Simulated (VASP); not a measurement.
# Cu (P6_3/mmc) in VASP: a series of runs

Runs on Cu. Level: PBEsol. Tasks: single point.

Everything below comes from runs of VASP 6.6.1. Logs are shortened: lines on timing, memory, paths and dates and some standing lists are left out, and cuts for length are marked.

### 1 The cell of the first run

It takes space group P6_3/mmc (No. 194, hexagonal). Conventional cell: a = 2.453 Å, b = 2.453 Å, c = 4.171 Å, α = 90.00°, β = 90.00°, γ = 120.00°. Cu (site symmetry -6m2) has 12 Cu at 2.45 to 2.52 Å within 3.2 Å.

This isn't the form of Cu at room conditions, which is fcc.

### 2 Single point, PBEsol (10.87 Å³/atom)

The input, INCAR:

```
  ALGO = Normal
  EDIFF = 1E-6
  ENCUT = 820
  GGA = PS
  GGA_COMPAT = False
  ISIF = 2
  ISMEAR = 0
  LASPH = True
  LCHARG = True
  LELF = True
  LREAL = False
  LVHAR = True
  LWAVE = False
  NBANDS = 26
  NELM = 120
  PREC = Accurate
  SIGMA = 0.15
```

The input, KPOINTS:

```
k-points
0
Gamma
  24 24 12
```

The input, POSCAR:

```
Cu
1.0
    2.4533046400      0.0000000000      0.0000000000
   -1.2266523200      2.1246241415      0.0000000000
    0.0000000000      0.0000000000      4.1708632185
Cu
2
Direct
    0.3333333333      0.6666666667      0.2500000000
    0.6666666667      0.3333333333      0.7500000000
```

Potentials or basis: VASP PAW PBE potentials, release 64 (Cu_sv_GW).

Launch:

```bash
$ cat potpaw_PBE.64/Cu_sv_GW/POTCAR > POTCAR
$ mpirun -np 1 vasp_std > vasp.out
```

OUTCAR:

```text
EDIFF = 1E-6
   ENCUT = 820
   GGA = PS
   ISIF = 2
   ISMEAR = 0
   LASPH = True
   LREAL = False
   NELM = 120
   PREC = Accurate

 ion  position               nearest neighbor table
   1  0.333  0.667  0.250-   2 2.52   2 2.52   2 2.52   2 2.52   2 2.52   2 2.52
   2  0.667  0.333  0.750-   1 2.52   1 2.52   1 2.52   1 2.52   1 2.52   1 2.52

  LATTYP: Found a hexagonal cell.
 ALAT       =     2.4533046400
 C/A-ratio  =     1.7001000000

  Lattice vectors:

 A1 = (   2.4533046400,   0.0000000000,   0.0000000000)
 A2 = (  -1.2266523200,   2.1246241415,   0.0000000000)
 A3 = (   0.0000000000,   0.0000000000,   4.1708632185)

Analysis of symmetry for initial positions (statically):
=====================================================================
 Subroutine PRICEL returns:
 Original cell was already a primitive cell.

 Routine SETGRP: Setting up the symmetry group for a
 hexagonal supercell.

 Subroutine GETGRP returns: Found 24 space group operations
 (whereof 12 operations were pure point group operations)
 out of a pool of 24 trial point group operations.

The static configuration has the point symmetry D_3d.
 The point group associated with its full space group is D_6h.

Analysis of symmetry for dynamics (positions and initial velocities):
=====================================================================
 Subroutine PRICEL returns:
 Original cell was already a primitive cell.

 Routine SETGRP: Setting up the symmetry group for a
 hexagonal supercell.

 Subroutine GETGRP returns: Found 24 space group operations
 (whereof 12 operations were pure point group operations)
 out of a pool of 24 trial point group operations.

The dynamic configuration has the point symmetry D_3d.
 The point group associated with its full space group is D_6h.

 Subroutine INISYM returns: Found 24 space group operations
 (whereof 12 operations are pure point group operations),
 and found     1 'primitive' translations

----------------------------------------------------------------------------------------

                                     Primitive cell

  volume of cell :      21.7400

  direct lattice vectors                    reciprocal lattice vectors
     2.453304640  0.000000000  0.000000000     0.407613463  0.235335743  0.000000000
    -1.226652320  2.124624142  0.000000000     0.000000000  0.470671485  0.000000000
     0.000000000  0.000000000  4.170863219     0.000000000  0.000000000  0.239758522

  length of vectors
[... 79 lines left out ...]
   LASPH  =      T    aspherical Exc in radial PAW
   ENCUT  =  820.0 eV  60.27 Ry    7.76 a.u.   5.73  5.73  9.74*2*pi/ulx,y,z
   NELM   =    120;   NELMIN=  2; NELMDL= -5     # of ELM steps
   EDIFF  = 0.1E-05   stopping-criterion for ELM
   LREAL  =      F    real-space projection
   EDIFFG = 0.1E-04   stopping-criterion for IOM
   NSW    =      0    number of steps for IOM
   IBRION =     -1    ionic relax: 0-MD 1-quasi-New 2-CG
   NFREE  =      0    steps in history (QN), initial steepest desc. (CG)
   ISIF   =      2    stress and relaxation
   ISYM   =      2    0-nonsym 1-usesym 2-fastsym
   POTIM  = 0.5000    time-step for ionic-motion
   TEBEG  =    0.0;   TEEND  =   0.0 temperature during run
   PSTRESS=    0.0 pullay stress
   NELECT =      38.0000    total number of electrons
   NUPDOWN=      -1.0000    fix difference up-down
   EMIN   =  10.00;   EMAX   =-10.00  energy-range for DOS
   EFERMI =   0.00;   METHOD = LEGACY
   ISMEAR =     0;   SIGMA  =   0.15  broadening in eV -4-tet -1-fermi 0-gaus
   EFERMI_NEDOS =   21; number of points for ismear=-14 and -15
   IALGO  =     38    algorithm
   IMIX   =      4    mixing-type and parameters
     AMIX     =   0.40;   BMIX     =  1.00
     AMIX_MAG =   1.60;   BMIX_MAG =  1.00
  volume/ion in A,a.u.               =      10.87        73.35
  Fermi-wavevector in a.u.,A,eV,Ry     =   1.972042  3.726619 52.912378  3.888950
  Thomas-Fermi vector in A             =   2.994415
   LORBIT       =      0    0 simple, 1 ext, 2 COOP (PROOUT), +10 PAW based schemes
   GGA     = PS    functional components
   LHFCALC =     F    Hartree Fock is set to
   AEXX    =    0.0000 exact exchange contribution
   IVDW    =     0    specifies the selected vdW correction
   LEPSILON=     F    determine dielectric tensor
   LRPA    =     F    only Hartree local field effects (RPA)
 non-spin polarized calculation
 Gauss-broadening in eV      SIGMA  =   0.15
  energy-cutoff  :      820.00
  volume of cell :       21.74
 maximum number of plane-waves:      1184
 NGX is ok and might be reduce to    24

 number of electron      38.0000004 magnetization

 Free energy of the ion-electron system (eV)
  ---------------------------------------------------
  ext. energy  EPLUGINS =         0.00000000
  ---------------------------------------------------
  free energy    TOTEN  =        -8.72643840 eV

  energy without entropy =       -8.71814239  energy(sigma->0) =       -8.72229040

 E-fermi :   8.4562     XC(G=0): -14.0937

 val. band max:        8.4364667129   @ k =   0.4583   0.0417   0.0833
 cond. band min:       8.4675626782   @ k =   0.4583   0.0417   0.0000
 fundamental gap:      0.0310959653
 Fermi energy:         8.4562462767

 k-point     1 :       0.0000    0.0000    0.0000
  band No.  band energies     occupation
      1    -104.0062      2.00000
      2    -103.9893      2.00000
      3     -61.5714      2.00000
      4     -61.4673      2.00000
      5     -61.4673      2.00000
      6     -61.4494      2.00000
[... 685 lines left out ...]
     25      22.3023      0.00000
     26      29.8416      0.00000

 [... further k-points ...]

------------------------ aborting loop because EDIFF is reached ----------------------------------------

  FORCE on cell =-STRESS in cart. coord.  units (eV):
  Direction    XX          YY          ZZ          XY          YZ          ZX
  --------------------------------------------------------------------------------------
  -------------------------------------------------------------------------------------
  Total        1.2279439      1.2279439      0.0515747     -0.0000000      0.0000000      0.0000000
  in kB       90.4960374     90.4960374      3.8009133     -0.0000000      0.0000000      0.0000000
  external PRESSURE =      61.5976627 kB  Pullay stress =       0.0000000 kB

 VOLUME and BASIS-vectors are now :
 -----------------------------------------------------------------------------
  energy-cutoff  :      820.00
  volume of cell :       21.74
      direct lattice vectors                 reciprocal lattice vectors
     2.453304640  0.000000000  0.000000000     0.407613463  0.235335743  0.000000000
    -1.226652320  2.124624142  0.000000000     0.000000000  0.470671485  0.000000000
     0.000000000  0.000000000  4.170863219     0.000000000  0.000000000  0.239758522

 POSITION                                       TOTAL-FORCE (eV/Angst)
 -----------------------------------------------------------------------------------
     -0.00000      1.41642      1.04272        -0.000000      0.000000      0.000000
      1.22665      0.70821      3.12815         0.000000     -0.000000      0.000000
 -----------------------------------------------------------------------------------
    total drift:                                0.000000     -0.000000      0.000000

  FREE ENERGIE OF THE ION-ELECTRON SYSTEM (eV)
  ---------------------------------------------------
  free  energy   TOTEN  =        -8.7264384038 eV

  energy  without entropy=       -8.7181423908  energy(sigma->0) =       -8.72229040
```

OSZICAR:

```text
N       E                     dE             d eps       ncg     rms          rms(c)
DAV:   1     0.848287780814E+03    0.84829E+03   -0.31749E+04 32890   0.682E+03
DAV:   2     0.694865699017E+02   -0.77880E+03   -0.75272E+03 35584   0.143E+03
DAV:   3    -0.793317122970E+01   -0.77420E+02   -0.75620E+02 40834   0.581E+02
DAV:   4    -0.107510445858E+02   -0.28179E+01   -0.28077E+01 38984   0.108E+02
DAV:   5    -0.108527347658E+02   -0.10169E+00   -0.10167E+00 38554   0.155E+01    0.132E+01
DAV:   6    -0.999131151271E+01    0.86142E+00   -0.18283E+01 30834   0.265E+02    0.807E+00
DAV:   7    -0.875991899695E+01    0.12314E+01   -0.54250E+00 31730   0.144E+02    0.269E+00
DAV:   8    -0.872755762561E+01    0.32361E-01   -0.90423E-02 41106   0.776E+00    0.381E-01
DAV:   9    -0.872675477245E+01    0.80285E-03   -0.10451E-02 34984   0.575E+00    0.161E-01
DAV:  10    -0.872643709120E+01    0.31768E-03   -0.98880E-04 40812   0.173E+00    0.793E-03
DAV:  11    -0.872643962574E+01   -0.25345E-05   -0.12406E-05 32510   0.118E-01    0.916E-03
DAV:  12    -0.872643842910E+01    0.11966E-05   -0.18380E-06 17482   0.860E-02    0.496E-04
DAV:  13    -0.872643840384E+01    0.25260E-07   -0.68230E-07 16030   0.198E-02
   1 F= -.87264384E+01 E0= -.87222904E+01  d E =-.829601E-02
```

stdout:

```text
POSCAR found type information on POSCAR Cu
 POSCAR found :  1 types and       2 ions
 scaLAPACK will be used
 -----------------------------------------------------------------------------
|                                                                             |
|                                                                             |
|     You enforced a specific xc type in the INCAR file but a different       |
|     I HOPE YOU KNOW WHAT YOU ARE DOING!                                     |
|                                                                             |
 -----------------------------------------------------------------------------

 LDA part: xc-table for (Slater+PW92), standard interpolation
 POSCAR, INCAR and KPOINTS ok, starting setup
 FFT: planning ... GRIDC
 FFT: planning ... GRID_SOFT
 FFT: planning ... GRID
 WAVECAR not read
 entering main loop
```

It took 9.1 min on 1 thread of AMD EPYC 7R43 (Zen 3), shared host; peak memory 0.5 GiB.

Results:

| Property | Result |
| --- | --- |
| Free energy | -8.7264 eV |
| Pressure | 6.2 GPa |
| Band gap on the k mesh | zero (bands 19 and 20 overlap by 6.45 eV) |

Levels at points of the mesh, in eV from the Fermi level:
| k point | band 15 | band 16 | band 17 | band 18 | band 19 | band 20 | band 21 | band 22 | band 23 | band 24 |
| --- | --- | --- | --- | --- | --- | --- | --- | --- | --- | --- |
| (0.00, 0.00, 0.00) | -3.00 | -2.51 | -2.51 | -1.77 | -1.77 | -1.71 | 3.61 | 22.58 | 23.45 | 23.89 |
| (0.50, 0.00, 0.00) | -3.01 | -1.66 | -1.59 | -1.50 | 0.08 | 1.86 | 7.92 | 8.25 | 10.99 | 11.47 |
| (0.00, 0.00, 0.50) | -3.22 | -3.22 | -2.02 | -2.02 | -2.02 | -2.02 | 12.05 | 12.05 | 23.28 | 23.28 |
| (0.50, 0.00, 0.50) | -1.99 | -1.99 | -1.53 | -1.53 | 0.39 | 0.39 | 5.40 | 5.40 | 17.38 | 17.38 |

Caveat: the stress differs along the axes, from 0 to 9 GPa; the PAW data sets were made with another functional, which shifts forces and pressure a little.

(Part 1 of 2 ends here.)

The gap in the log of VASP goes by the Fermi energy; the results here count the filled bands.